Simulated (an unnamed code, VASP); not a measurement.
**AlBSb2 in VASP and in the unnamed code**

INCAR

```
  PREC = Accurate
  ENCUT = 520
  EDIFF = 1E-7
  ISMEAR = -1
  SIGMA = 0.02
  LREAL = False
  LASPH = True
  NELM = 150
  ALGO = Normal
  ISIF = 2
  LWAVE = False
  LCHARG = False
  LNONCOLLINEAR = True
  MAGMOM = 0 0 0 0 0 0 0 0 0 0 0 0
  LORBIT = 11
  LSORBIT = True
  GGA_COMPAT = False
  LORBMOM = True
  GGA = PE
  NBANDS = 30
```

Contents of KPOINTS:

```
Automatic mesh
0
Gamma
  6 6 4
```

File POSCAR:

```
AlBSb2
1.0
    4.0064826178      0.0000000000      0.0000000000
    0.0000000000      4.0064826178      0.0000000000
    0.0000000000      0.0000000000      5.8800652909
B Sb Al
1 2 1
Direct
    0.0000000000      0.0000000000      0.0000000000
    0.0000000000      0.5000000000      0.2148476448
    0.5000000000      0.0000000000      0.7851523552
    0.5000000000      0.5000000000      0.5000000000
```

Input for the unnamed code:

```yaml
crystal:
  lattice:
    - [4.0064826178, 0.0, 0.0]
    - [0.0, 4.0064826178, 0.0]
    - [0.0, 0.0, 5.8800652909]
  atoms:
    - { symbol: B, position: [0.0, 0.0, 0.0] }
    - { symbol: Sb, position: [0.0, 0.5, 0.2148476448] }
    - { symbol: Al, position: [0.5, 0.5, 0.5] }
    - { symbol: Sb, position: [0.5, 0.0, 0.7851523552] }
kpoints:
  mp_grid: { grid: [6, 6, 4] }
  band_path:
    path:
      - [0.0, 0.0, 0.0]
      - [0.0, 0.5, 0.0]
      - [0.5, 0.5, 0.0]
      - [0.0, 0.0, 0.5]
      - [0.0, 0.5, 0.5]
      - [0.5, 0.5, 0.5]
    npoints: 1
hamiltonian:
  xc: pbe
scf:
  occupations: { method: fermi_dirac, width: 0.02 }
  n_extra_bands: 10
magnetization:
  noncollinear: true
  spin_orbit: true
output:
  forces: true
  stress: true
  eigenvalues: true
```

Alike in both runs: task single point; functional PBE; k mesh 6 × 6 × 4; occupations fermi-dirac, width 0.02 eV; non-collinear spin, spin-orbit coupling.

|  | VASP | unnamed code |
| --- | --- | --- |
| version | VASP 6.6.1 | unnamed code |
| potentials or method | VASP PAW PBE potentials, release 64 (B, Sb, Al) | plane waves, PAW |
| plane-wave cutoff (eV) | 520 | 420 |
| valence electrons in the cell | 16 | 36 |

|  | VASP | unnamed code | unnamed code less VASP |
| --- | --- | --- | --- |
| pressure (GPa) | 1.4 | 1.1 | -0.30 |
| rms of the force components (eV/Å) | 0.057 | 0.056 | -0.0017 |

The functional is the same, so the differences come from potentials, cutoffs and numerics. VASP's potentials hold 16 valence electrons a cell and the unnamed code's 36, so a difference there can come from the potentials and not from the codes.
